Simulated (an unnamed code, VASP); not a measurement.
# Two plane-wave programs on Al5Cu

```
CELL_PARAMETERS angstrom
2.79100 0.00000 0.00000
-1.39550 2.41708 0.00000
0.00000 0.00000 13.47124
ATOMIC_POSITIONS crystal
Al 0.33333 0.66667 0.33333
Al 0.33333 0.66667 0.66667
Al 0.66667 0.33333 0.16667
Al 0.66667 0.33333 0.50000
Al 0.66667 0.33333 0.83333
Cu 0.33333 0.66667 0.00000
```

Alike in both runs: task single point; functional PBE; k mesh 6 × 6 × 2; occupations gaussian, width 0.1 eV; no spin polarisation.

|  | VASP | unnamed code |
| --- | --- | --- |
| version | VASP 6.6.1 | unnamed code |
| potentials or method | VASP PAW PBE potentials, release 64 (Al, Cu) | scalar-relativistic, plane waves, PAW |
| plane-wave cutoff (eV) | 520 | 420 |
| valence electrons in the cell | 26 | 34 |

```tsv
	VASP	unnamed code	unnamed code less VASP
gap on the k mesh at the Fermi level (eV)	none	none	-
pressure (GPa)	3.6	3.7	+0.15
traceless stress, the component that is largest in VASP (GPa)	1.62	1.59	-0.024
rms of the force components (eV/Å)	0.285	0.289	+0.0041
```

Atom by atom the forces differ by 0.004 eV/Å (rms over components). A gap of «none» marks a metal or a gap that the smearing closes. VASP's potentials hold 26 valence electrons a cell and the unnamed code's 34, so a difference there can come from the potentials and not from the codes.

The k mesh is coarse, so the values compare programs but aren't converged.

Cost of the runs:

- unnamed code: 2.6 s of wall time on 1 thread of an Arm Neoverse V2, started by `dft run input.yaml --threads 1 --pin off --max-ram 2560MiB --backend cpu --events-out ev --progress --plain --runs-dir out`.

Each time is that of a single run on a host shared with other jobs, which can slow it. A run may also have computed things that aren't shown. The unnamed code was a development build. These times show the scale of the cost.
